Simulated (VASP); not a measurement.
# InSi27C26 (a cell with a defect) in VASP: relaxation of the atoms with PBE

Aim: the relaxation of the atoms of InSi27C26 (a cell with a defect) with PBE.

Program: VASP 6.6.1. These are calculated values, not measurements. Logs are shortened: lines on timing, memory, paths and dates and some standing lists are left out, and cuts for length are marked.

**1. The cell of the first run**

The cell holds a defect, 54 atoms: a = 9.245 Å, b = 9.245 Å, c = 9.245 Å, α = 60.00°, β = 60.00°, γ = 60.00°.

**2. Relaxation of the atoms, PBE**

File INCAR:

```
PREC     = Accurate       # precision mode
ENCUT    = 520            # plane-wave cutoff, eV
EDIFF    = 1E-6           # SCF threshold, eV
ISMEAR   = -1             # smearing method
SIGMA    = 0.01           # smearing width, eV
LREAL    = Auto         
LASPH    = T              # aspherical terms in the spheres
NELM     = 60             # most SCF steps
ALGO     = Normal         # electronic algorithm
ISIF     = 2              # what is computed and relaxed
LWAVE    = F              # write WAVECAR
LCHARG   = F              # write CHGCAR
GGA      = PE             # functional
IBRION   = 2              # ionic algorithm
NSW      = 60             # ionic steps
EDIFFG   = -0.03          # ionic threshold
NELECT   = 226.0        
LUSENCCL = F
```

File KPOINTS:

```
Automatic mesh
0
Gamma
  3 3 3
```

File POSCAR:

```
InSi27C26
1.0
    0.0000000000      6.5370000000      6.5370000000
    6.5370000000      0.0000000000      6.5370000000
    6.5370000000      6.5370000000      0.0000000000
Si In C
27 1 26
Direct
    0.0000000000      0.0000000000      0.0000000000
    0.0000000000      0.0000000000      0.3333333333
    0.0000000000      0.0000000000      0.6666666667
    0.0000000000      0.3333333333      0.0000000000
    0.0000000000      0.3333333333      0.3333333333
    0.0000000000      0.3333333333      0.6666666667
    0.0000000000      0.6666666667      0.0000000000
    0.0000000000      0.6666666667      0.3333333333
    0.0000000000      0.6666666667      0.6666666667
    0.3333333333      0.0000000000      0.0000000000
    0.3333333333      0.0000000000      0.3333333333
    0.3333333333      0.0000000000      0.6666666667
    0.3333333333      0.3333333333      0.0000000000
    0.3333333333      0.3333333333      0.3333333333
    0.3333333333      0.3333333333      0.6666666667
    0.3333333333      0.6666666667      0.0000000000
    0.3333333333      0.6666666667      0.3333333333
    0.3333333333      0.6666666667      0.6666666667
    0.6666666667      0.0000000000      0.0000000000
    0.6666666667      0.0000000000      0.3333333333
    0.6666666667      0.0000000000      0.6666666667
    0.6666666667      0.3333333333      0.0000000000
    0.6666666667      0.3333333333      0.3333333333
    0.6666666667      0.3333333333      0.6666666667
    0.6666666667      0.6666666667      0.0000000000
    0.6666666667      0.6666666667      0.3333333333
    0.6666666667      0.6666666667      0.6666666667
    0.0833333333      0.0833333333      0.0833333333
    0.0833333333      0.0833333333      0.4166666667
    0.0833333333      0.0833333333      0.7500000000
    0.0833333333      0.4166666667      0.0833333333
    0.0833333333      0.4166666667      0.4166666667
    0.0833333333      0.4166666667      0.7500000000
    0.0833333333      0.7500000000      0.0833333333
    0.0833333333      0.7500000000      0.4166666667
    0.0833333333      0.7500000000      0.7500000000
    0.4166666667      0.0833333333      0.0833333333
    0.4166666667      0.0833333333      0.4166666667
    0.4166666667      0.0833333333      0.7500000000
    0.4166666667      0.4166666667      0.0833333333
    0.4166666667      0.4166666667      0.4166666667
    0.4166666667      0.4166666667      0.7500000000
    0.4166666667      0.7500000000      0.0833333333
    0.4166666667      0.7500000000      0.4166666667
    0.4166666667      0.7500000000      0.7500000000
    0.7500000000      0.0833333333      0.0833333333
    0.7500000000      0.0833333333      0.4166666667
    0.7500000000      0.0833333333      0.7500000000
    0.7500000000      0.4166666667      0.0833333333
    0.7500000000      0.4166666667      0.4166666667
    0.7500000000      0.4166666667      0.7500000000
    0.7500000000      0.7500000000      0.0833333333
    0.7500000000      0.7500000000      0.4166666667
    0.7500000000      0.7500000000      0.7500000000
```

Potentials or basis: VASP PAW PBE potentials, release 64 (Si, In_d, C).

Launch:

```
> cat potpaw_PBE.64/Si/POTCAR potpaw_PBE.64/In_d/POTCAR potpaw_PBE.64/C/POTCAR > POTCAR
> mpirun -np 1 vasp_std > vasp.out
```

OUTCAR:

```text
PREC = Accurate
   ENCUT = 520
   EDIFF = 1E-6
   ISMEAR = -1
   LREAL = Auto
   LASPH = T
   NELM = 60
   ISIF = 2
   GGA = PE
   IBRION = 2
   NSW = 60
   EDIFFG = -0.03
   NELECT = 226.0

 ion  position               nearest neighbor table
   1  0.000  0.000  0.000-  28 1.89  30 1.89  34 1.89  46 1.89   7 3.08   8 3.08  10 3.08  12 3.08
                            16 3.08  19 3.08  20 3.08  22 3.08   2 3.08   3 3.08   4 3.08   6 3.08
   2  0.000  0.000  0.333-  28 1.89  29 1.89  35 1.89  47 1.89  10 3.08  11 3.08  17 3.08  20 3.08
                            23 3.08   1 3.08   4 3.08   5 3.08   8 3.08  21 3.08   9 3.08   3 3.08
   3  0.000  0.000  0.667-  30 1.89  29 1.89  36 1.89  48 1.89  12 3.08  18 3.08  19 3.08  21 3.08
                            24 3.08   1 3.08   6 3.08   7 3.08   9 3.08  11 3.08   5 3.08   2 3.08
   4  0.000  0.333  0.000-  28 1.89  31 1.89  33 1.89  49 1.89  10 3.08  13 3.08  15 3.08  22 3.08
                            23 3.08   1 3.08   2 3.08   5 3.08   6 3.08   9 3.08  25 3.08   7 3.08
   5  0.000  0.333  0.333-  29 1.89  31 1.89  50 1.89  32 1.89  14 3.08  23 3.08   2 3.08   4 3.08
                            11 3.08  13 3.08   3 3.08   7 3.08  24 3.08  26 3.08   6 3.08   8 3.08
   6  0.000  0.333  0.667-  30 1.89  32 1.89  33 1.89  51 1.89  15 3.08  22 3.08  24 3.08   1 3.08
                             3 3.08   4 3.08  12 3.08  14 3.08  27 3.08   8 3.08   9 3.08   5 3.08
   7  0.000  0.667  0.000-  34 1.89  31 1.89  36 1.89  52 1.89  16 3.08  18 3.08  19 3.08  25 3.08
                            26 3.08   1 3.08   3 3.08   8 3.08   9 3.08  13 3.08   5 3.08   4 3.08
   8  0.000  0.667  0.333-  32 1.89  34 1.89  35 1.89  53 1.89  17 3.08  20 3.08  26 3.08   1 3.08
                             2 3.08   7 3.08  16 3.08  14 3.08  27 3.08   5 3.08   9 3.08   6 3.08
   9  0.000  0.667  0.667-  36 1.89  35 1.89  33 1.89  54 1.89  25 3.08  27 3.08   3 3.08   7 3.08
[... 62 lines left out ...]
  53  0.750  0.750  0.417-   8 1.89  20 1.89  26 1.89  27 1.89
  54  0.750  0.750  0.750-  27 1.89  21 1.89  25 1.89   9 1.89

  LATTYP: Found a face centered cubic cell.
 ALAT       =    13.0740000000

  Lattice vectors:

 A1 = (   0.0000000000,   6.5370000000,   6.5370000000)
 A2 = (   6.5370000000,   0.0000000000,   6.5370000000)
 A3 = (   6.5370000000,   6.5370000000,   0.0000000000)

Analysis of symmetry for initial positions (statically):
=====================================================================
 Subroutine PRICEL returns:
 Original cell was already a primitive cell.

 Routine SETGRP: Setting up the symmetry group for a
 face centered cubic supercell.

 Subroutine GETGRP returns: Found 24 space group operations
 (whereof  6 operations were pure point group operations)
 out of a pool of 48 trial point group operations.

The static configuration has the point symmetry C_3v.
 The point group associated with its full space group is T_d .

Analysis of symmetry for dynamics (positions and initial velocities):
=====================================================================
 Subroutine PRICEL returns:
 Original cell was already a primitive cell.

 Routine SETGRP: Setting up the symmetry group for a
 face centered cubic supercell.

 Subroutine GETGRP returns: Found 24 space group operations
 (whereof  6 operations were pure point group operations)
 out of a pool of 48 trial point group operations.

The dynamic configuration has the point symmetry C_3v.
 The point group associated with its full space group is T_d .

 Subroutine INISYM returns: Found 24 space group operations
 (whereof  6 operations are pure point group operations),
 and found     1 'primitive' translations

----------------------------------------------------------------------------------------

                                     Primitive cell

  volume of cell :     558.6830

  direct lattice vectors                    reciprocal lattice vectors
     0.000000000  6.537000000  6.537000000    -0.076487685  0.076487685  0.076487685
     6.537000000  0.000000000  6.537000000     0.076487685 -0.076487685  0.076487685
     6.537000000  6.537000000  0.000000000     0.076487685  0.076487685 -0.076487685

  length of vectors
     9.244714057  9.244714057  9.244714057     0.132480557  0.132480557  0.132480557

  position of ions in fractional coordinates (direct lattice)
     0.000000000  0.000000000  0.000000000
     0.000000000  0.000000000  0.333333333
     0.000000000  0.000000000  0.666666667
     0.000000000  0.333333333  0.000000000
     0.000000000  0.333333333  0.333333333
     0.000000000  0.333333333  0.666666667
[... 145 lines left out ...]
   NGXF,Y,Z  is equivalent  to a cutoff of  25.18, 25.18, 25.18 a.u.
 SYSTEM =  unknown system
   PREC   = accura    normal or accurate (medium, high low for compatibility)
   ISTART =      0    job   : 0-new  1-cont  2-samecut
   ICHARG =      2    charge: 1-file 2-atom 10-const
   ISPIN  =      1    spin polarized calculation?
   LNONCOLLINEAR =      F non collinear calculations
   LSORBIT =      F    spin-orbit coupling
   LASPH  =      T    aspherical Exc in radial PAW
   ENCUT  =  520.0 eV  38.22 Ry    6.18 a.u.  17.19 17.19 17.19*2*pi/ulx,y,z
   NELM   =     60;   NELMIN=  2; NELMDL= -5     # of ELM steps
   EDIFF  = 0.1E-05   stopping-criterion for ELM
   LREAL  =      T    real-space projection
   EDIFFG = -.3E-01   stopping-criterion for IOM
   NSW    =     60    number of steps for IOM
   IBRION =      2    ionic relax: 0-MD 1-quasi-New 2-CG
   NFREE  =      1    steps in history (QN), initial steepest desc. (CG)
   ISIF   =      2    stress and relaxation
   ISYM   =      2    0-nonsym 1-usesym 2-fastsym
   POTIM  = 0.5000    time-step for ionic-motion
   TEBEG  =    0.0;   TEEND  =   0.0 temperature during run
   PSTRESS=    0.0 pullay stress
   NELECT =     226.0000    total number of electrons
   NUPDOWN=      -1.0000    fix difference up-down
   EMIN   =  10.00;   EMAX   =-10.00  energy-range for DOS
   EFERMI =   0.00;   METHOD = LEGACY
   ISMEAR =    -1;   SIGMA  =   0.01  broadening in eV -4-tet -1-fermi 0-gaus
   EFERMI_NEDOS =   21; number of points for ismear=-14 and -15
   IALGO  =     38    algorithm
   IMIX   =      4    mixing-type and parameters
     AMIX     =   0.40;   BMIX     =  1.00
     AMIX_MAG =   1.60;   BMIX_MAG =  1.00
  volume/ion in A,a.u.               =      10.35        69.82
  Fermi-wavevector in a.u.,A,eV,Ry     =   1.210754  2.287993 19.945116  1.465925
  Thomas-Fermi vector in A             =   2.346291
   LORBIT       =      0    0 simple, 1 ext, 2 COOP (PROOUT), +10 PAW based schemes
   GGA     = PE    functional components
   LHFCALC =     F    Hartree Fock is set to
   AEXX    =    0.0000 exact exchange contribution
   IVDW    =     0    specifies the selected vdW correction
   LEPSILON=     F    determine dielectric tensor
   LRPA    =     F    only Hartree local field effects (RPA)
 conjugate gradient relaxation of ions
 non-spin polarized calculation
  energy-cutoff  :      520.00
  volume of cell :      558.68
 maximum number of plane-waves:     15070
 NGX is ok and might be reduce to    70

--------------------------------------- Ionic step        1  -------------------------------------------

 number of electron     226.0000000 magnetization

 Free energy of the ion-electron system (eV)
  ---------------------------------------------------
  ext. energy  EPLUGINS =         0.00000000
  ---------------------------------------------------
  free energy    TOTEN  =      -369.51673571 eV

  energy without entropy =     -369.51673570  energy(sigma->0) =     -369.51673571

 E-fermi :   9.7650     XC(G=0): -11.4751

 val. band max:        9.5581141722   @ k =   0.0000   0.0000   0.0000
 cond. band min:       9.9812634021   @ k =   0.3333   0.3333   0.0000
 fundamental gap:      0.4231492299
 Fermi energy:         9.7650071093

 k-point     1 :       0.0000    0.0000    0.0000
  band No.  band energies     occupation
      1      -7.9678      2.00000
      2      -7.9678      2.00000
      3      -7.9678      2.00000
      4      -7.3834      2.00000
      5      -7.3834      2.00000
      6      -6.9919      2.00000
[... 501 lines left out ...]
    124      13.5553      0.00000
    125      13.5964      0.00000
 [bands above 125 left out]

------------------------ aborting loop because EDIFF is reached ----------------------------------------

  FORCE on cell =-STRESS in cart. coord.  units (eV):
  Direction    XX          YY          ZZ          XY          YZ          ZX
  --------------------------------------------------------------------------------------
  -------------------------------------------------------------------------------------
  Total       75.9286793     75.9286793     75.9286793      0.0000000      0.0000000      0.0000000
  in kB      217.7463970    217.7463970    217.7463970      0.0000000      0.0000000      0.0000000
  external PRESSURE =     217.7463970 kB  Pullay stress =       0.0000000 kB
[... 691 lines left out ...]
--------------------------------------- Ionic step        9  -------------------------------------------

 number of electron     226.0000000 magnetization

 Free energy of the ion-electron system (eV)
  ---------------------------------------------------
  ext. energy  EPLUGINS =         0.00000000
  ---------------------------------------------------
  free energy    TOTEN  =      -379.68566119 eV

  energy without entropy =     -379.67993957  energy(sigma->0) =     -379.68280038

 E-fermi :  10.1805     XC(G=0): -11.4916

 val. band max:       10.1658584234   @ k =   0.3333   0.0000   0.0000
 cond. band min:      10.2771913372   @ k =   0.0000   0.0000   0.0000
 fundamental gap:      0.1113329138
 Fermi energy:        10.1805155610

 k-point     1 :       0.0000    0.0000    0.0000
  band No.  band energies     occupation
      1      -7.1272      2.00000
      2      -5.3213      2.00000
      3      -5.3213      2.00000
      4      -5.3213      2.00000
      5      -5.1029      2.00000
      6      -5.0157      2.00000
[... 501 lines left out ...]
    124      13.2564      0.00000
    125      13.3707      0.00000
 [bands above 125 left out]

------------------------ aborting loop because EDIFF is reached ----------------------------------------

  FORCE on cell =-STRESS in cart. coord.  units (eV):
  Direction    XX          YY          ZZ          XY          YZ          ZX
  --------------------------------------------------------------------------------------
  -------------------------------------------------------------------------------------
  Total       53.2780440     53.2780440     53.2780440      0.0000000      0.0000000      0.0000000
  in kB      152.7894627    152.7894627    152.7894627      0.0000000      0.0000000      0.0000000
  external PRESSURE =     152.7894627 kB  Pullay stress =       0.0000000 kB
[... 69 lines left out ...]
  FREE ENERGIE OF THE ION-ELECTRON SYSTEM (eV)
  ---------------------------------------------------
  free  energy   TOTEN  =      -379.6856611943 eV

  energy  without entropy=     -379.6799395687  energy(sigma->0) =     -379.68280038

 reached required accuracy - stopping structural energy minimisation
```

Run time: 11 min. Hardware: 1 × NVIDIA H100 80GB with 1 thread of Intel Xeon Platinum 8481C at 2.70GHz (Sapphire Rapids), shared host; peak memory 1.6 GiB.

What came out:

```yaml
Free_energy: -379.6857 eV
Energy_gained_by_relaxing: 188.3 meV/atom
Ionic_steps: 9
Largest_force_after_relaxing: 0.027 eV/Å
```

Forces on the atoms (eV/Å):
```
Si  -0.005 -0.005 -0.005
Si   0.005  0.005 -0.005
Si   0.000  0.000  0.027
Si   0.005 -0.005  0.005
Si  -0.008  0.005  0.005
Si  -0.005  0.008  0.005
Si   0.000  0.027  0.000
Si  -0.005  0.005  0.008
Si  -0.027  0.000  0.000
Si  -0.005  0.005  0.005
Si   0.005 -0.008  0.005
Si   0.008 -0.005  0.005
Si   0.005  0.005 -0.008
Si   0.000  0.000  0.000
Si  -0.005 -0.005 -0.008
Si   0.008  0.005 -0.005
Si  -0.005 -0.008 -0.005
Si   0.000  0.000  0.000
Si   0.027  0.000  0.000
Si   0.005 -0.005  0.008
Si   0.000 -0.027  0.000
Si   0.005  0.008 -0.005
Si  -0.008 -0.005 -0.005
Si   0.000  0.000  0.000
Si   0.000  0.000 -0.027
Si   0.000  0.000  0.000
Si   0.000  0.000  0.000
In   0.000  0.000  0.000
C    0.009  0.009 -0.023
C   -0.009 -0.009 -0.023
C    0.009 -0.023  0.009
C    0.000  0.000  0.000
C    0.023 -0.009  0.009
C   -0.009 -0.023 -0.009
C    0.023  0.009 -0.009
C   -0.010  0.010  0.010
C   -0.023  0.009  0.009
C    0.000  0.000  0.000
C   -0.009  0.023  0.009
C    0.000  0.000  0.000
C    0.000  0.000  0.000
C    0.000  0.000  0.012
C   -0.009  0.009  0.023
C    0.000  0.012  0.000
C   -0.012  0.000  0.000
C   -0.023 -0.009 -0.009
C    0.009  0.023 -0.009
C    0.010 -0.010  0.010
C    0.009 -0.009  0.023
C    0.012  0.000  0.000
C    0.000 -0.012  0.000
C    0.010  0.010 -0.010
C    0.000  0.000 -0.012
C   -0.010 -0.010 -0.010
```

The path:
```tsv
step	energy change (eV)	largest force (eV/Å)	pressure (GPa)
1	0.0000	16.2668	21.77
2	-7.2339	2.3054	14.61
3	-9.6824	1.5149	15.44
4	-9.6838	1.5108	15.50
5	-10.0819	0.5550	15.32
6	-10.1324	0.3772	15.31
7	-10.1647	0.1594	15.31
8	-10.1675	0.0927	15.31
9	-10.1689	0.0270	15.28
```

Final structure:
```
Si In C
1.0
     0.00000    6.53700    6.53700
     6.53700    0.00000    6.53700
     6.53700    6.53700    0.00000
Si In C
27 1 26
Direct
  0.98272 0.98272 0.98272
  0.98272 0.98272 0.38517
  0.00015 0.00015 0.66652
  0.98272 0.38517 0.98272
  0.00007 0.33355 0.33355
  0.00007 0.33355 0.66617
  0.00015 0.66652 0.00015
  0.00007 0.66617 0.33355
  0.00015 0.66652 0.66652
  0.38517 0.98272 0.98272
  0.33355 0.00007 0.33355
  0.33355 0.00007 0.66617
  0.33355 0.33355 0.00007
  0.33333 0.33333 0.33333
  0.33355 0.33355 0.66617
  0.33355 0.66617 0.00007
  0.33355 0.66617 0.33355
  0.33304 0.66676 0.66676
  0.66652 0.00015 0.00015
  0.66617 0.00007 0.33355
  0.66652 0.00015 0.66652
  0.66617 0.33355 0.00007
  0.66617 0.33355 0.33355
  0.66676 0.33304 0.66676
  0.66652 0.66652 0.00015
  0.66676 0.66676 0.33304
  0.66676 0.66676 0.66676
  0.08333 0.08333 0.08333
  0.08475 0.08475 0.42289
  0.08475 0.08475 0.74094
  0.08475 0.42289 0.08475
  0.08333 0.41667 0.41667
  0.08475 0.42289 0.74094
  0.08475 0.74094 0.08475
  0.08475 0.74094 0.42289
  0.08370 0.74988 0.74988
  0.42289 0.08475 0.08475
  0.41667 0.08333 0.41667
  0.42289 0.08475 0.74094
  0.41667 0.41667 0.08333
  0.41667 0.41667 0.41667
  0.41652 0.41652 0.75014
  0.42289 0.74094 0.08475
  0.41652 0.75014 0.41652
  0.41652 0.75014 0.75014
  0.74094 0.08475 0.08475
  0.74094 0.08475 0.42289
  0.74988 0.08370 0.74988
  0.74094 0.42289 0.08475
  0.75014 0.41652 0.41652
  0.75014 0.41652 0.75014
  0.74988 0.74988 0.08370
  0.75014 0.75014 0.41652
  0.74988 0.74988 0.74988
```

Caveat: the cell carries a net charge on a neutralising background, which shifts energy and pressure; the cell is charged against a uniform background, so pressure and absolute levels hang on convention; spin-orbit coupling is left out, which moves the levels of the heavy elements.
